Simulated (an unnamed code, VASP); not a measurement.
**One calculation of CuI, two programs**

```
Cu I
1.0
     0.00000    3.06975    3.06975
     3.06975    0.00000    3.06975
     3.06975    3.06975    0.00000
Cu I
1 1
Direct
  0.25000 0.25000 0.25000
  0.00000 0.00000 0.00000
```

Alike in both runs: task relaxation of the atoms; functional r2SCAN; k mesh 8 × 8 × 8; occupations fermi-dirac, width 0.02 eV; no spin polarisation.

|  | VASP | unnamed code |
| --- | --- | --- |
| version | VASP 6.6.1 | unnamed code |
| potentials or method | VASP PAW PBE potentials, release 64 (Cu, I) | PAW plane waves |
| plane-wave cutoff (eV) | 520 | 500 |
| valence electrons in the cell | 18 | 36 |

|  | VASP | unnamed code | unnamed code less VASP |
| --- | --- | --- | --- |
| gap on the k mesh at the Fermi level, each at its own relaxed structure (eV) | 1.51 | 1.50 | -0.007 |

VASP's potentials were made for PBE, not for r2SCAN. VASP's potentials hold 18 valence electrons a cell and the unnamed code's 36, so a difference there can come from the potentials and not from the codes. The unnamed code's warnings: stress scf threshold loose.

Neither program's run includes spin-orbit coupling. Noted on VASP's run: the relaxation stopped at its first step, so nothing moved.

Time and hardware:

- unnamed code: 15 s of wall time on 2 threads of an Arm Neoverse V2, started by `dft run input.yaml --threads 2 --pin off --max-ram 5632MiB --backend cpu --events-out ev --progress --plain --runs-dir out`.

Each time is that of a single run on a shared host, so it is rough. The unnamed code's time covers its whole relaxation. The unnamed code was a development build.
